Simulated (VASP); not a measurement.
B2C:

```
B C
1.0
    -1.29377    2.21698   -0.06408
     0.10417   -0.03382    3.41504
     3.75349    2.14319    0.09998
B C
4 2
Direct
  0.51761 0.75704 0.50374
  0.01158 0.73206 0.97810
  0.47440 0.25200 0.49621
  0.97868 0.26900 0.03456
  0.50008 0.46188 0.14138
  0.01765 0.52802 0.67934
```

| Property | Result |
| --- | --- |
| Program | VASP 6.6.1 |
| Task | relaxation of cell and atoms |
| Functional | PBE |
| Potentials or basis | VASP PAW PBE potentials, release 64 (B, C) |
| Cutoff | 600 eV |
| k mesh | 8 × 6 × 6 |
| Occupations | gaussian, width 0.2 eV |
| Spin | no spin polarisation |

At the start: pressure 23.6 GPa; volume 6.31 Å³/atom.

Task: Where does the relaxation end?

Result: Over 19 steps the energy falls by 273.9 meV/atom and the volume is 6.62 Å³/atom (+5.0 %); space group P1 (No. 1, to 0.1 Å) before, P-6m2 (No. 187, to 0.1 Å).

The path:
| step | energy change (eV) | largest force (eV/Å) | pressure (GPa) | volume (Å³) |
| --- | --- | --- | --- | --- |
| 1 | 0.0000 | 5.5868 | 23.62 | 37.85 |
| 2 | 1.0710 | 11.4197 | -3.56 | 43.03 |
| 3 | -1.2910 | 1.8408 | -0.74 | 39.94 |
| 4 | -1.4979 | 1.7947 | -1.74 | 40.41 |
| 5 | -1.5512 | 0.7355 | -2.02 | 40.28 |
| 6 | -1.5845 | 1.5729 | -1.43 | 39.97 |
| 7 | -1.5979 | 0.8711 | -1.79 | 40.08 |
| 8 | -1.6262 | 0.4660 | 1.32 | 39.59 |
| 9 | -1.6276 | 0.3126 | 0.69 | 39.68 |
| 10 | -1.6388 | 0.1783 | 0.37 | 39.70 |
| 11 | -1.6402 | 0.2210 | 0.27 | 39.70 |
| 12 | -1.6427 | 0.2146 | -0.18 | 39.76 |
| 13 | -1.6428 | 0.1728 | -0.12 | 39.75 |
| 14 | -1.6429 | 0.1494 | 0.09 | 39.75 |
| 15 | -1.6434 | 0.0523 | -0.01 | 39.75 |
| 16 | -1.6436 | 0.0483 | -0.05 | 39.75 |
| 17 | -1.6436 | 0.0525 | -0.05 | 39.75 |
| 18 | -1.6437 | 0.0463 | 0.02 | 39.74 |
| 19 | -1.6437 | 0.0102 | -0.01 | 39.75 |

Final structure:
```
B C
1.0
    -1.31209    2.27260    0.00062
     0.00207    0.00020    3.33451
     3.93333    2.27152   -0.00180
B C
4 2
Direct
  0.50014 0.74511 0.49988
  0.00021 0.74527 0.00000
  0.49982 0.25472 0.50020
  0.99977 0.25483 0.00003
  0.49996 0.50004 0.16658
  0.00010 0.50003 0.66664
```

Run time: the PBE cell relaxation behind this (6 atoms in its input) took 5.6 min of wall time on one MPI rank of AMD EPYC 9R45 (Zen 5). The command was `mpirun -np 1 vasp_std > vasp.out`. The host was shared with other jobs, which can slow a run.
